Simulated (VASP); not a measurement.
# AlRu in VASP: relaxation of the atoms with LDA

Aim: the relaxation of the atoms of AlRu with LDA.

Everything below comes from runs of VASP 6.6.1. Logs are shortened: lines on timing, memory, paths and dates and some standing lists are left out, and cuts for length are marked.

## (1) The cell of the first run

The typed cell holds 2 atoms: a = 2.954 Å, b = 2.954 Å, c = 2.954 Å, α = 90.00°, β = 90.00°, γ = 90.00°.

## (2) Relaxation of the atoms, LDA

Input file INCAR:

```
SYSTEM = AlRu
  ALGO = Fast
  EDIFF = 1E-6
  EDIFFG = -0.01
  ENCUT = 520
  GGA = CA
  IBRION = 2
  ISIF = 2
  ISMEAR = 0
  KPAR = 4
  LASPH = .TRUE.
  LCHARG = .FALSE.
  LREAL = .FALSE.
  LWAVE = .FALSE.
  NELM = 100
  NSW = 100
  PREC = Accurate
  SIGMA = 0.15
```

Input file KPOINTS:

```
k-points
0
G
  12 12 12
  0 0 0
```

Input file POSCAR:

```
AlRu
1.0
    2.9537571757      0.0000000000      0.0000000000
    0.0000000000      2.9537571757      0.0000000000
    0.0000000000      0.0000000000      2.9537571757
Al Ru
1 1
Direct
    0.0079071975      0.2029771433      0.0000836492
    0.4920928025      0.2970228567      0.4999163508
```

Potentials or basis: VASP PAW LDA potentials, release 64 (Al, Ru_pv).

Command:

```bash
> cat potpaw_LDA.64/Al/POTCAR potpaw_LDA.64/Ru_pv/POTCAR > POTCAR
> mpirun -np 4 vasp_std > vasp.out
```

OUTCAR:

```text
SYSTEM = AlRu
   EDIFF = 1E-6
   EDIFFG = -0.01
   ENCUT = 520
   GGA = CA
   IBRION = 2
   ISIF = 2
   ISMEAR = 0
   LASPH = .TRUE.
   LREAL = .FALSE.
   NELM = 100
   NSW = 100
   PREC = Accurate

 ion  position               nearest neighbor table
   1  0.008  0.203  0.000-   2 2.07   2 2.07   2 2.14   2 2.14
   2  0.492  0.297  0.500-   1 2.07   1 2.07   1 2.14   1 2.14

  LATTYP: Found a simple cubic cell.
 ALAT       =     2.9537571757

  Lattice vectors:

 A1 = (   2.9537571757,   0.0000000000,   0.0000000000)
 A2 = (   0.0000000000,   2.9537571757,   0.0000000000)
 A3 = (   0.0000000000,   0.0000000000,   2.9537571757)

Analysis of symmetry for initial positions (statically):
=====================================================================
 Subroutine PRICEL returns:
 Original cell was already a primitive cell.

 Routine SETGRP: Setting up the symmetry group for a
 simple cubic supercell.

 Subroutine GETGRP returns: Found  1 space group operations
 (whereof  1 operations were pure point group operations)
 out of a pool of 48 trial point group operations.

The static configuration has the point symmetry C_1 .

Analysis of symmetry for dynamics (positions and initial velocities):
=====================================================================
 Subroutine PRICEL returns:
 Original cell was already a primitive cell.

 Routine SETGRP: Setting up the symmetry group for a
 simple cubic supercell.

 Subroutine GETGRP returns: Found  1 space group operations
 (whereof  1 operations were pure point group operations)
 out of a pool of 48 trial point group operations.

The dynamic configuration has the point symmetry C_1 .

 Subroutine INISYM returns: Found  1 space group operations
 (whereof  1 operations are pure point group operations),
 and found     1 'primitive' translations

----------------------------------------------------------------------------------------

                                     Primitive cell

  volume of cell :      25.7706

  direct lattice vectors                    reciprocal lattice vectors
     2.953757176  0.000000000  0.000000000     0.338551865  0.000000000  0.000000000
     0.000000000  2.953757176  0.000000000     0.000000000  0.338551865  0.000000000
     0.000000000  0.000000000  2.953757176     0.000000000  0.000000000  0.338551865

  length of vectors
     2.953757176  2.953757176  2.953757176     0.338551865  0.338551865  0.338551865

  position of ions in fractional coordinates (direct lattice)
     0.007907198  0.202977143  0.000083649
     0.492092802  0.297022857  0.499916351

  ion indices of the primitive-cell ions
   primitive index   ion index
                 1           1
                 2           2

----------------------------------------------------------------------------------------

 KPOINTS: k-points

Automatic generation of k-mesh.
 Grid dimensions read from file:
 generate k-points for:   12   12   12

 Generating k-lattice:

  Cartesian coordinates                     Fractional coordinates (reciprocal lattice)
     0.028212655  0.000000000  0.000000000     0.083333333  0.000000000  0.000000000
     0.000000000  0.028212655  0.000000000     0.000000000  0.083333333  0.000000000
     0.000000000  0.000000000  0.028212655     0.000000000  0.000000000  0.083333333

  Length of vectors
     0.028212655  0.028212655  0.028212655

  Shift w.r.t. Gamma in fractional coordinates (k-lattice)
     0.000000000  0.000000000  0.000000000

 Subroutine IBZKPT returns following result:
 ===========================================

 Found    868 irreducible k-points:

 Following reciprocal coordinates:
            Coordinates               Weight
  0.000000  0.000000  0.000000      1.000000
  0.083333  0.000000  0.000000      2.000000
  0.000000  0.083333  0.000000      2.000000
  0.000000  0.000000  0.083333      2.000000
  0.166667  0.000000  0.000000      2.000000
  0.000000  0.166667  0.000000      2.000000
[... 16 lines left out ...]
 -0.083333  0.083333  0.000000      2.000000
 -0.083333  0.000000  0.083333      2.000000
 [... further k-points ...]
   k-points           NKPTS =    868   k-points in BZ     NKDIM =    868   number of bands    NBANDS=     12
   number of dos      NEDOS =    301   number of ions     NIONS =      2
   total plane-waves  NPLWV =  13824
   dimension x,y,z NGX =    24 NGY =   24 NGZ =   24
   dimension x,y,z NGXF=    48 NGYF=   48 NGZF=   48
   ions per type =               1   1
   NGX,Y,Z   is equivalent  to a cutoff of  13.51, 13.51, 13.51 a.u.
   NGXF,Y,Z  is equivalent  to a cutoff of  27.02, 27.02, 27.02 a.u.
 SYSTEM =  AlRu
   PREC   = accura    normal or accurate (medium, high low for compatibility)
   ISTART =      0    job   : 0-new  1-cont  2-samecut
   ICHARG =      2    charge: 1-file 2-atom 10-const
   ISPIN  =      1    spin polarized calculation?
   LNONCOLLINEAR =      F non collinear calculations
   LSORBIT =      F    spin-orbit coupling
   LASPH  =      T    aspherical Exc in radial PAW
   ENCUT  =  520.0 eV  38.22 Ry    6.18 a.u.   5.49  5.49  5.49*2*pi/ulx,y,z
   NELM   =    100;   NELMIN=  2; NELMDL= -5     # of ELM steps
   EDIFF  = 0.1E-05   stopping-criterion for ELM
   LREAL  =      F    real-space projection
   EDIFFG = -.1E-01   stopping-criterion for IOM
   NSW    =    100    number of steps for IOM
   IBRION =      2    ionic relax: 0-MD 1-quasi-New 2-CG
   NFREE  =      1    steps in history (QN), initial steepest desc. (CG)
   ISIF   =      2    stress and relaxation
   ISYM   =      2    0-nonsym 1-usesym 2-fastsym
   POTIM  = 0.5000    time-step for ionic-motion
   TEBEG  =    0.0;   TEEND  =   0.0 temperature during run
   PSTRESS=    0.0 pullay stress
   NELECT =      17.0000    total number of electrons
   NUPDOWN=      -1.0000    fix difference up-down
   EMIN   =  10.00;   EMAX   =-10.00  energy-range for DOS
   EFERMI =   0.00;   METHOD = LEGACY
   ISMEAR =     0;   SIGMA  =   0.15  broadening in eV -4-tet -1-fermi 0-gaus
   EFERMI_NEDOS =   21; number of points for ismear=-14 and -15
   IALGO  =     68    algorithm
   IMIX   =      4    mixing-type and parameters
     AMIX     =   0.40;   BMIX     =  1.00
     AMIX_MAG =   1.60;   BMIX_MAG =  1.00
  volume/ion in A,a.u.               =      12.89        86.95
  Fermi-wavevector in a.u.,A,eV,Ry     =   1.425114  2.693075 27.632761  2.030951
  Thomas-Fermi vector in A             =   2.545533
   LORBIT       =      0    0 simple, 1 ext, 2 COOP (PROOUT), +10 PAW based schemes
   GGA     = CA    functional components
   LHFCALC =     F    Hartree Fock is set to
   AEXX    =    0.0000 exact exchange contribution
   IVDW    =     0    specifies the selected vdW correction
   LEPSILON=     F    determine dielectric tensor
   LRPA    =     F    only Hartree local field effects (RPA)
 conjugate gradient relaxation of ions
 non-spin polarized calculation
 RMM-DIIS sequential band-by-band and
 Gauss-broadening in eV      SIGMA  =   0.15
  energy-cutoff  :      520.00
  volume of cell :       25.77
 maximum number of plane-waves:       739
 NGX is ok and might be reduce to    24

--------------------------------------- Ionic step        1  -------------------------------------------

 number of electron      16.9999999 magnetization

 Free energy of the ion-electron system (eV)
  ---------------------------------------------------
  ext. energy  EPLUGINS =         0.00000000
  ---------------------------------------------------
  free energy    TOTEN  =       -11.94600315 eV

  energy without entropy =      -11.93063207  energy(sigma->0) =      -11.93831761

------------------------ aborting loop because EDIFF is reached ----------------------------------------

  FORCE on cell =-STRESS in cart. coord.  units (eV):
  Direction    XX          YY          ZZ          XY          YZ          ZX
  --------------------------------------------------------------------------------------
  -------------------------------------------------------------------------------------
  Total       17.4544031     -0.6635625     17.6267769      0.5177213      0.0055343      0.0029919
  in kB     1085.1535981    -41.2541873   1095.8702099     32.1871316      0.3440706      0.1860117
  external PRESSURE =     713.2565402 kB  Pullay stress =       0.0000000 kB
[... 89 lines left out ...]
  FREE ENERGIE OF THE ION-ELECTRON SYSTEM (eV)
  ---------------------------------------------------
  free  energy   TOTEN  =       -14.6347248916 eV

  energy  without entropy=      -14.6182964870  energy(sigma->0) =      -14.62651069

[... ionic steps 4 to 14 ...]

--------------------------------------- Ionic step       15  -------------------------------------------

 number of electron      16.9999998 magnetization

------------------------ aborting loop because EDIFF is reached ----------------------------------------
[... 67 lines left out ...]
--------------------------------------- Ionic step       17  -------------------------------------------

 number of electron      16.9999998 magnetization

 Free energy of the ion-electron system (eV)
  ---------------------------------------------------
  ext. energy  EPLUGINS =         0.00000000
  ---------------------------------------------------
  free energy    TOTEN  =       -16.19776637 eV

  energy without entropy =      -16.18278488  energy(sigma->0) =      -16.19027562

 E-fermi :  11.0570     XC(G=0): -12.9904

 val. band max:       11.0536403397   @ k =   0.0833   0.0000   0.0833
 cond. band min:      11.0726888802   @ k =  -0.0833  -0.2500   0.0833
 fundamental gap:      0.0190485405
 Fermi energy:        11.0569581341

 k-point     1 :       0.0000    0.0000    0.0000
  band No.  band energies     occupation
      1     -30.5210      2.00000
      2     -30.5210      2.00000
      3     -30.5210      2.00000
      4       1.1802      2.00000
      5       7.2586      2.00000
      6       7.2586      2.00000
      7      11.2588      0.05705
      8      11.2588      0.05704
      9      11.2588      0.05704
     10      17.2732      0.00000
     11      17.2732      0.00000
     12      17.2732      0.00000
[... 331 lines left out ...]
 k-point    24 :      -0.0833    0.0000    0.0833
  band No.  band energies     occupation
      1     -30.5370      2.00000
      2     -30.5355      2.00000
      3     -30.5181      2.00000
      4       1.4548      2.00000
      5       7.3552      2.00000
      6       7.3685      2.00000
      7      10.8949      1.87342
      8      11.0536      1.02495
      9      11.1521      0.36968
     10      16.7908      0.00000
     11      17.0080      0.00000
     12      17.8238      0.00000

 [... further k-points ...]

------------------------ aborting loop because EDIFF is reached ----------------------------------------

  FORCE on cell =-STRESS in cart. coord.  units (eV):
  Direction    XX          YY          ZZ          XY          YZ          ZX
  --------------------------------------------------------------------------------------
  -------------------------------------------------------------------------------------
  Total        0.0834139      0.0834171      0.0834238     -0.0000123      0.0000004     -0.0000006
  in kB        5.1859031      5.1861048      5.1865215     -0.0007650      0.0000239     -0.0000349
  external PRESSURE =       5.1861764 kB  Pullay stress =       0.0000000 kB
[... 17 lines left out ...]
  FREE ENERGIE OF THE ION-ELECTRON SYSTEM (eV)
  ---------------------------------------------------
  free  energy   TOTEN  =       -16.1977663723 eV

  energy  without entropy=      -16.1827848772  energy(sigma->0) =      -16.19027562

 reached required accuracy - stopping structural energy minimisation
```

It took 20 min on 4 MPI ranks of Oxide Virtual Turin-like, shared host; peak memory 0.37 GiB.

Results:

- Free energy: -16.1978 eV
- Energy gained by relaxing: 2125.9 meV/atom
- Ionic steps: 17
- Pressure after relaxing: 0.5 GPa
- Largest force after relaxing: 0.009 eV/Å
- Band gap on the k mesh: zero (an odd number of electrons rules out a gap without spin polarisation)

Forces in eV/Å, atoms in the order of the input:
```
Al  -0.005  0.007  0.000
Ru   0.005 -0.007  0.000
```

The path:
| step | energy change (eV) | largest force (eV/Å) | pressure (GPa) |
| --- | --- | --- | --- |
| 1 | 0.0000 | 3.6955 | 71.33 |
| 2 | -1.2228 | 6.2680 | 53.02 |
| 3 | -2.6887 | 4.7474 | 29.85 |
| 4 | -2.6886 | 6.6426 | 28.42 |
| 5 | -2.9937 | 5.3412 | 23.71 |
| 6 | -3.4262 | 3.5612 | 16.65 |
| 7 | -3.4473 | 3.5242 | 16.26 |
| 8 | -3.7033 | 2.9534 | 11.39 |
| 9 | -4.1701 | 1.1815 | 2.00 |
| 10 | -3.6285 | 3.5140 | 12.54 |
| 11 | -4.2256 | 0.6654 | 1.01 |
| 12 | -4.2258 | 0.6620 | 1.05 |
| 13 | -4.2411 | 0.4230 | 0.72 |
| 14 | -4.2516 | 0.0507 | 0.53 |
| 15 | -4.2516 | 0.0504 | 0.52 |
| 16 | -4.2517 | 0.0244 | 0.52 |
| 17 | -4.2518 | 0.0091 | 0.52 |

Final structure:
```cif
data_structure
_symmetry_space_group_name_H-M 'P 1'
_symmetry_Int_Tables_number 1
_cell_length_a 2.9538
_cell_length_b 2.9538
_cell_length_c 2.9538
_cell_angle_alpha 90.000
_cell_angle_beta 90.000
_cell_angle_gamma 90.000
_cell_volume 25.77
loop_
_atom_site_label
_atom_site_type_symbol
_atom_site_fract_x
_atom_site_fract_y
_atom_site_fract_z
_atom_site_occupancy
Al1 Al 0.00014 0.99987 0.00000 1
Ru1 Ru 0.49986 0.50013 0.50000 1
```
